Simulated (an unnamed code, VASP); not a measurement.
# One calculation of Mg, two programs

Contents of INCAR:

```
PREC = Accurate ; ENCUT = 600
EDIFF = 1E-6 ; ISMEAR = 0
SIGMA = 0.1 ; LREAL = F
LASPH = T ; NELM = 120
ALGO = Normal ; ISIF = 2
LWAVE = F ; LCHARG = T
GGA = PE ; LELF = T
LVHAR = T ; NBANDS = 7
GGA_COMPAT = F
```

File KPOINTS:

```
regular mesh
0
Gamma
  16 16 16
```

Contents of POSCAR:

```
Mg
1.0
    0.0000000000      2.2601413364      2.2601413364
    2.2601413364      0.0000000000      2.2601413364
    2.2601413364      2.2601413364      0.0000000000
Mg
1
Direct
    0.0000000000      0.0000000000      0.0000000000
```

Input for the unnamed code:

```yaml
crystal:
  lattice:
    - [0.0, 2.2601413364, 2.2601413364]
    - [2.2601413364, 0.0, 2.2601413364]
    - [2.2601413364, 2.2601413364, 0.0]
  atoms:
    - { symbol: Mg, position: [0.0, 0.0, 0.0] }
basis:
  ecutwfc: 420
kpoints:
  mp_grid: { grid: [16, 16, 16] }
hamiltonian:
  xc: pbe
scf:
  occupations: { method: gaussian, width: 0.1 }
  mixing: { preconditioner: resta }
output:
  forces: true
  eigenvalues: true
  stress: true
```

Alike in both runs: task single point; functional PBE; k mesh 16 × 16 × 16; occupations gaussian, width 0.1 eV; no spin polarisation.

|  | VASP | unnamed code |
| --- | --- | --- |
| version | VASP 6.6.1 | unnamed code |
| potentials or method | VASP PAW PBE potentials, release 64 (Mg), cutoff 600 eV | scalar-relativistic, plane waves, PAW |
| valence electrons in the cell | 2 | 10 |

```tsv
	VASP	unnamed code	unnamed code less VASP
gap on the k mesh at the Fermi level (eV)	none	none	-
pressure (GPa)	-0.1	0.1	+0.12
```

A gap of «none» marks a metal or a gap that the smearing closes. VASP's potentials hold 2 valence electrons a cell and the unnamed code's 10, so a difference there can come from the potentials and not from the codes.

How long it took:

- unnamed code: 3.3 s of wall time on 1 thread of an AMD EPYC (Zen 3), started by `dft run input.yaml --threads 1 --pin off --max-ram 2560MiB --backend cpu --events-out ev --progress --plain --runs-dir out`.

Each time is that of a single run on a shared host, so it is rough. A run may also have computed things that aren't shown. The unnamed code was a development build.
